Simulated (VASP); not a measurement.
# GaPH2 in VASP: notebook

The runs below take GaPH2 through single point, with PBE+D3(BJ).

All numbers are computed with VASP 6.6.1; they aren't measurements. Logs are shortened: lines on timing, memory, paths and dates and some standing lists are left out, and cuts for length are marked.

## Step 1: The cell of the first run

The cell holds a slab with vacuum, 4 atoms: a = 4.111 Å, b = 4.111 Å, c = 32.000 Å, α = 90.00°, β = 90.00°, γ = 120.00°.

## Step 2: Single point, PBE+D3(BJ)

File INCAR:

```
PREC = Accurate ; ENCUT = 400
EDIFF = 1E-6 ; ISMEAR = 0
SIGMA = 0.02 ; LREAL = F
LASPH = T ; NELM = 120
ALGO = Normal ; ISIF = 2
LWAVE = F ; LCHARG = F
LDIPOL = T ; IDIPOL = 3
DIPOL = 0.5 0.5 0.501 ; GGA = PE
IVDW = 12 ; NBANDS = 18
GGA_COMPAT = F ; NELMDL = -8
```

File KPOINTS:

```
Automatic mesh
0
Gamma
  9 9 1
```

File POSCAR:

```
GaPH2
1.0
    4.1110000000      0.0000000000      0.0000000000
   -2.0555000000      3.5602304349      0.0000000000
    0.0000000000      0.0000000000     32.0000000000
Ga P H
1 1 2
Direct
    0.3333333333      0.6666666667      0.5131332481
    0.6666666667      0.3333333333      0.4867726990
    0.3333333333      0.6666666667      0.5655702366
    0.6666666667      0.3333333333      0.4388827366
```

Potentials or basis: VASP PAW PBE potentials, release 64 (Ga_d, P, H).

The run is started by

```bash
$ cat potpaw_PBE.64/Ga_d/POTCAR potpaw_PBE.64/P/POTCAR potpaw_PBE.64/H/POTCAR > POTCAR
$ mpirun -np 1 vasp_std > vasp.out
```

OUTCAR:

```text
PREC = Accurate
   ENCUT = 400
   EDIFF = 1E-6
   ISMEAR = 0
   LREAL = F
   LASPH = T
   NELM = 120
   ISIF = 2
   GGA = PE
   IVDW = 12
   NELMDL = -8
 IVDW          = 12

 ion  position               nearest neighbor table
   1  0.333  0.667  0.513-   3 1.68   2 2.52   2 2.52   2 2.52
   2  0.667  0.333  0.487-   4 1.53   1 2.52   1 2.52   1 2.52
   3  0.333  0.667  0.566-   1 1.68
   4  0.667  0.333  0.439-   2 1.53

  LATTYP: Found a hexagonal cell.
 ALAT       =     4.1110000000
 C/A-ratio  =     7.7839941620

  Lattice vectors:

 A1 = (   4.1110000000,   0.0000000000,   0.0000000000)
 A2 = (  -2.0555000000,   3.5602304349,   0.0000000000)
 A3 = (   0.0000000000,   0.0000000000,  32.0000000000)

Analysis of symmetry for initial positions (statically):
=====================================================================
 Subroutine PRICEL returns:
 Original cell was already a primitive cell.

 Routine SETGRP: Setting up the symmetry group for a
 hexagonal supercell.

 Subroutine GETGRP returns: Found  6 space group operations
 (whereof  6 operations were pure point group operations)
 out of a pool of 24 trial point group operations.

The static configuration has the point symmetry C_3v.

Analysis of symmetry for dynamics (positions and initial velocities):
=====================================================================
 Subroutine PRICEL returns:
 Original cell was already a primitive cell.

 Routine SETGRP: Setting up the symmetry group for a
 hexagonal supercell.

 Subroutine GETGRP returns: Found  6 space group operations
 (whereof  6 operations were pure point group operations)
 out of a pool of 24 trial point group operations.

The dynamic configuration has the point symmetry C_3v.

 Subroutine INISYM returns: Found  6 space group operations
 (whereof  6 operations are pure point group operations),
 and found     1 'primitive' translations

----------------------------------------------------------------------------------------

                                     Primitive cell

  volume of cell :     468.3554

  direct lattice vectors                    reciprocal lattice vectors
     4.111000000  0.000000000  0.000000000     0.243249818  0.140440348  0.000000000
    -2.055500000  3.560230435  0.000000000     0.000000000  0.280880695  0.000000000
     0.000000000  0.000000000 32.000000000     0.000000000  0.000000000  0.031250000

  length of vectors
     4.111000000  4.111000000 32.000000000     0.280880695  0.280880695  0.031250000

  position of ions in fractional coordinates (direct lattice)
     0.333333333  0.666666667  0.513133248
     0.666666667  0.333333333  0.486772699
     0.333333333  0.666666667  0.565570237
     0.666666667  0.333333333  0.438882737

  ion indices of the primitive-cell ions
   primitive index   ion index
                 1           1
                 2           2
                 3           3
                 4           4

----------------------------------------------------------------------------------------

 KPOINTS: Automatic mesh

Automatic generation of k-mesh.
 Grid dimensions read from file:
 generate k-points for:    9    9    1

 Generating k-lattice:

  Cartesian coordinates                     Fractional coordinates (reciprocal lattice)
     0.027027758  0.015604483  0.000000000     0.111111111 -0.000000000  0.000000000
     0.000000000  0.031208966  0.000000000     0.000000000  0.111111111  0.000000000
     0.000000000  0.000000000  0.031250000     0.000000000  0.000000000  1.000000000

  Length of vectors
     0.031208966  0.031208966  0.031250000

  Shift w.r.t. Gamma in fractional coordinates (k-lattice)
     0.000000000  0.000000000  0.000000000

 Subroutine IBZKPT returns following result:
 ===========================================

 Found     12 irreducible k-points:

 Following reciprocal coordinates:
            Coordinates               Weight
  0.000000  0.000000  0.000000      1.000000
  0.111111  0.000000  0.000000      6.000000
  0.222222  0.000000  0.000000      6.000000
  0.333333  0.000000  0.000000      6.000000
  0.444444  0.000000  0.000000      6.000000
  0.111111  0.111111  0.000000      6.000000
  0.222222  0.111111  0.000000     12.000000
  0.333333  0.111111  0.000000     12.000000
  0.444444  0.111111  0.000000      6.000000
  0.222222  0.222222  0.000000      6.000000
  0.333333  0.222222  0.000000     12.000000
  0.333333  0.333333  0.000000      2.000000
   k-points           NKPTS =     12   k-points in BZ     NKDIM =     12   number of bands    NBANDS=     18
   number of dos      NEDOS =    301   number of ions     NIONS =      4
   total plane-waves  NPLWV = 164640
   dimension x,y,z NGX =    28 NGY =   28 NGZ =  210
   dimension x,y,z NGXF=    56 NGYF=   56 NGZF=  420
   ions per type =               1   1   2
   NGX,Y,Z   is equivalent  to a cutoff of  11.32, 11.32, 10.91 a.u.
   NGXF,Y,Z  is equivalent  to a cutoff of  22.65, 22.65, 21.82 a.u.
 SYSTEM =  unknown system
   PREC   = accura    normal or accurate (medium, high low for compatibility)
   ISTART =      0    job   : 0-new  1-cont  2-samecut
   ICHARG =      2    charge: 1-file 2-atom 10-const
   ISPIN  =      1    spin polarized calculation?
   LNONCOLLINEAR =      F non collinear calculations
   LSORBIT =      F    spin-orbit coupling
   LASPH  =      T    aspherical Exc in radial PAW
   ENCUT  =  400.0 eV  29.40 Ry    5.42 a.u.   6.70  6.70 52.18*2*pi/ulx,y,z
   NELM   =    120;   NELMIN=  2; NELMDL= -8     # of ELM steps
   EDIFF  = 0.1E-05   stopping-criterion for ELM
   LREAL  =      F    real-space projection
   EDIFFG = 0.1E-04   stopping-criterion for IOM
   NSW    =      0    number of steps for IOM
   IBRION =     -1    ionic relax: 0-MD 1-quasi-New 2-CG
   NFREE  =      0    steps in history (QN), initial steepest desc. (CG)
   ISIF   =      2    stress and relaxation
   ISYM   =      2    0-nonsym 1-usesym 2-fastsym
   POTIM  = 0.5000    time-step for ionic-motion
   TEBEG  =    0.0;   TEEND  =   0.0 temperature during run
   PSTRESS=    0.0 pullay stress
   NELECT =      20.0000    total number of electrons
   NUPDOWN=      -1.0000    fix difference up-down
   EMIN   =  10.00;   EMAX   =-10.00  energy-range for DOS
   EFERMI =   0.00;   METHOD = LEGACY
   ISMEAR =     0;   SIGMA  =   0.02  broadening in eV -4-tet -1-fermi 0-gaus
   EFERMI_NEDOS =   21; number of points for ismear=-14 and -15
   IALGO  =     38    algorithm
   IMIX   =      4    mixing-type and parameters
     AMIX     =   0.40;   BMIX     =  1.00
     AMIX_MAG =   1.60;   BMIX_MAG =  1.00
  volume/ion in A,a.u.               =     117.09       790.15
  Fermi-wavevector in a.u.,A,eV,Ry     =   0.572216  1.081331  4.454964  0.327431
  Thomas-Fermi vector in A             =   1.612998
   LORBIT       =      0    0 simple, 1 ext, 2 COOP (PROOUT), +10 PAW based schemes
   GGA     = PE    functional components
   LHFCALC =     F    Hartree Fock is set to
   AEXX    =    0.0000 exact exchange contribution
   IVDW    =    12    specifies the selected vdW correction
   LEPSILON=     F    determine dielectric tensor
   LRPA    =     F    only Hartree local field effects (RPA)
 non-spin polarized calculation
 Gauss-broadening in eV      SIGMA  =   0.02
  energy-cutoff  :      400.00
  volume of cell :      468.36
 maximum number of plane-waves:      8549
 NGX is ok and might be reduce to    28
   NGX = 13   NGY = 13   NGZ =105

 dipolmoment           0.000000      0.000000     -0.000007 electrons x Angstroem

 number of electron      19.9999998 magnetization

 dipolmoment           0.000000      0.000000      0.105671 electrons x Angstroem

 Free energy of the ion-electron system (eV)
  ---------------------------------------------------
  ext. energy  EPLUGINS =         0.00000000
  ---------------------------------------------------
  free energy    TOTEN  =       -15.08692591 eV

  energy without entropy =      -15.08692591  energy(sigma->0) =      -15.08692591

 E-fermi :  -4.5505     XC(G=0):  -1.5589

 val. band max:       -4.6445813973   @ k =   0.0000   0.0000   0.0000
 cond. band min:      -2.8444170409   @ k =   0.0000   0.0000   0.0000
 fundamental gap:      1.8001643564
 Fermi energy:        -4.5505254103

 k-point     1 :       0.0000    0.0000    0.0000
  band No.  band energies     occupation
      1     -18.3507      2.00000
      2     -18.3507      2.00000
      3     -18.3086      2.00000
      4     -18.2367      2.00000
      5     -18.2367      2.00000
      6     -15.0842      2.00000
[... 10 lines left out ...]
     17       1.0238      0.00000
     18       1.5149      0.00000

 k-point     2 :       0.1111    0.0000    0.0000
  band No.  band energies     occupation
      1     -18.3562      2.00000
      2     -18.3477      2.00000
      3     -18.3041      2.00000
      4     -18.2388      2.00000
      5     -18.2370      2.00000
      6     -14.9939      2.00000
[... 10 lines left out ...]
     17       1.1804      0.00000
     18       1.6180      0.00000

 k-point     3 :       0.2222    0.0000    0.0000
  band No.  band energies     occupation
      1     -18.3681      2.00000
      2     -18.3404      2.00000
      3     -18.2948      2.00000
      4     -18.2437      2.00000
      5     -18.2378      2.00000
      6     -14.7430      2.00000
[... 10 lines left out ...]
     17       1.5840      0.00000
     18       1.8502      0.00000

 k-point     4 :       0.3333    0.0000    0.0000
  band No.  band energies     occupation
      1     -18.3799      2.00000
      2     -18.3319      2.00000
      3     -18.2860      2.00000
      4     -18.2490      2.00000
      5     -18.2387      2.00000
      6     -14.4041      2.00000
[... 10 lines left out ...]
     17       2.2654      0.00000
     18       2.5286      0.00000

 k-point     5 :       0.4444    0.0000    0.0000
  band No.  band energies     occupation
      1     -18.3872      2.00000
      2     -18.3264      2.00000
      3     -18.2807      2.00000
      4     -18.2525      2.00000
      5     -18.2393      2.00000
      6     -14.1348      2.00000
[... 10 lines left out ...]
     17       2.8968      0.00000
     18       3.1935      0.00000

 k-point     6 :       0.1111    0.1111    0.0000
  band No.  band energies     occupation
      1     -18.3642      2.00000
      2     -18.3431      2.00000
      3     -18.2974      2.00000
      4     -18.2421      2.00000
      5     -18.2377      2.00000
      6     -14.8229      2.00000
[... 10 lines left out ...]
     17       1.4645      0.00000
     18       1.7759      0.00000

 k-point     7 :       0.2222    0.1111    0.0000
  band No.  band energies     occupation
      1     -18.3749      2.00000
      2     -18.3360      2.00000
      3     -18.2888      2.00000
      4     -18.2468      2.00000
      5     -18.2389      2.00000
      6     -14.5240      2.00000
[... 10 lines left out ...]
     17       1.9443      0.00000
     18       2.1854      0.00000

 k-point     8 :       0.3333    0.1111    0.0000
  band No.  band energies     occupation
      1     -18.3836      2.00000
      2     -18.3295      2.00000
      3     -18.2823      2.00000
      4     -18.2507      2.00000
      5     -18.2400      2.00000
      6     -14.2069      2.00000
[... 10 lines left out ...]
     17       2.7318      0.00000
     18       2.9043      0.00000

 k-point     9 :       0.4444    0.1111    0.0000
  band No.  band energies     occupation
      1     -18.3869      2.00000
      2     -18.3268      2.00000
      3     -18.2799      2.00000
      4     -18.2522      2.00000
      5     -18.2404      2.00000
      6     -14.0605      2.00000
[... 10 lines left out ...]
     17       3.3713      0.00000
     18       3.4541      0.00000

 k-point    10 :       0.2222    0.2222    0.0000
  band No.  band energies     occupation
      1     -18.3808      2.00000
      2     -18.3320      2.00000
      3     -18.2831      2.00000
      4     -18.2492      2.00000
      5     -18.2409      2.00000
      6     -14.2367      2.00000
[... 10 lines left out ...]
     17       2.2652      0.00000
     18       2.7980      0.00000

 k-point    11 :       0.3333    0.2222    0.0000
  band No.  band energies     occupation
      1     -18.3844      2.00000
      2     -18.3292      2.00000
      3     -18.2801      2.00000
      4     -18.2501      2.00000
      5     -18.2427      2.00000
      6     -14.0176      2.00000
[... 10 lines left out ...]
     17       3.1693      0.00000
     18       3.5496      0.00000

 k-point    12 :       0.3333    0.3333    0.0000
  band No.  band energies     occupation
      1     -18.3842      2.00000
      2     -18.3294      2.00000
      3     -18.2796      2.00000
      4     -18.2486      2.00000
      5     -18.2449      2.00000
      6     -13.9381      2.00000
[... 10 lines left out ...]
     17       3.6808      0.00000
     18       3.7308      0.00000

------------------------ aborting loop because EDIFF is reached ----------------------------------------

 vacuum level on the upper side and lower side of the slab       (xc-potential included)         0.634        -0.647

 Edisp (eV)   -0.30700

 E8    (eV) :    -0.1258

  FORCE on cell =-STRESS in cart. coord.  units (eV):
  Direction    XX          YY          ZZ          XY          YZ          ZX
  --------------------------------------------------------------------------------------
  -------------------------------------------------------------------------------------
  Total      -3.03758    -3.03758    -5.70579    -0.00000     0.00000    -0.00000
  in kB     -10.39114   -10.39114   -19.51869    -0.00000     0.00000    -0.00000
  external pressure =      -13.43 kB  Pullay stress =        0.00 kB

 VOLUME and BASIS-vectors are now :
 -----------------------------------------------------------------------------
  energy-cutoff  :      400.00
  volume of cell :      468.36
      direct lattice vectors                 reciprocal lattice vectors
     4.111000000  0.000000000  0.000000000     0.243249818  0.140440348  0.000000000
    -2.055500000  3.560230435  0.000000000     0.000000000  0.280880695  0.000000000
     0.000000000  0.000000000 32.000000000     0.000000000  0.000000000  0.031250000

 POSITION                                       TOTAL-FORCE (eV/Angst)
 -----------------------------------------------------------------------------------
     -0.00000      2.37349     16.42026        -0.000000     -0.000000      0.357854
      2.05550      1.18674     15.57673         0.000000      0.000000     -0.795778
     -0.00000      2.37349     18.09825         0.000000      0.000000     -1.278861
      2.05550      1.18674     14.04425         0.000000      0.000000      1.716785
 -----------------------------------------------------------------------------------
    total drift:                               -0.000002      0.000001      0.000740

  FREE ENERGIE OF THE ION-ELECTRON SYSTEM (eV)
  ---------------------------------------------------
  free  energy   TOTEN  =       -15.3939303758 eV

  energy  without entropy=      -15.3939303758  energy(sigma->0) =      -15.39393038

 vacuum level on the upper side and lower side of the slab         1.558         0.253
```

It took 72 s on 1 thread of Intel Xeon 8481C, shared host; peak memory 0.45 GiB.

What came out:

```yaml
Free_energy: -15.3939 eV
Largest_force: 1.717 eV/Å
Band_gap_on_the_k_mesh: 1.80 eV
Dispersion_energy_per_atom: -0.077 eV
```

Forces in eV/Å, atoms in the order of the input:
```
Ga   0.000  0.000  0.358
P    0.000  0.000 -0.796
H    0.000  0.000 -1.279
H    0.000  0.000  1.717
```

Levels at points of the mesh, in eV from the valence-band top:
```tsv
k point	band 7	band 8	band 9	band 10	band 11	band 12	band 13	band 14
(0.00, 0.00, 0.00)	-5.22	-1.90	0.00	0.00	1.80	3.77	4.93	5.00
```

## Step 3: Single point, PBE+D3(BJ)

File INCAR:

```
SYSTEM = GaPH2
ALGO = Normal
DIPOL = 0.5 0.5 0.501
EDIFF = 1E-6
ENCUT = 400
GGA = PE
GGA_COMPAT = .FALSE.
IDIPOL = 3
ISIF = 2
ISMEAR = 0
IVDW = 12
LASPH = .TRUE.
LCHARG = .FALSE.
LDIPOL = .TRUE.
LREAL = .FALSE.
LWAVE = .FALSE.
NBANDS = 18
NELM = 120
NELMDL = -8
PREC = Accurate
SIGMA = 0.02
```

File KPOINTS:

```
k-points
0
G
  9 9 1
  0 0 0
```

File POSCAR:

```
GaPH2
1.0
    4.1110000000      0.0000000000      0.0000000000
   -2.0555000000      3.5602304349      0.0000000000
    0.0000000000      0.0000000000     32.0000000000
Ga P H
1 1 2
Direct
    0.3333333333      0.6666666667      0.5115566911
    0.6666666667      0.3333333333      0.4890065223
    0.3333333333      0.6666666667      0.5564139866
    0.6666666667      0.3333333333      0.4480389866
```

Potentials or basis: VASP PAW PBE potentials, release 64 (Ga_d, P, H).

The run is started by

```bash
$ cat potpaw_PBE.64/Ga_d/POTCAR potpaw_PBE.64/P/POTCAR potpaw_PBE.64/H/POTCAR > POTCAR
$ mpirun -np 1 vasp_std > vasp.out
```

Wall time 4.1 min (1 thread of Intel Xeon 8481C, shared host); peak memory 0.44 GiB.

Results (log left out):

```yaml
Free_energy: -15.3660 eV
Largest_force: 2.943 eV/Å
Band_gap_on_the_k_mesh: 1.77 eV
Dispersion_energy_per_atom: -0.079 eV
```

Forces on the atoms (eV/Å):
```
Ga   0.000  0.000 -2.183
P    0.000  0.000  2.913
H    0.000  0.000  2.213
H    0.000  0.000 -2.943
```

Levels at points of the mesh, in eV from the valence-band top:
```csv
k point,band 7,band 8,band 9,band 10,band 11,band 12,band 13,band 14
"(0.00, 0.00, 0.00)",-5.72,-1.77,0.00,0.00,1.77,4.43,5.07,5.07
```

(Part 1 of 2 ends here.)
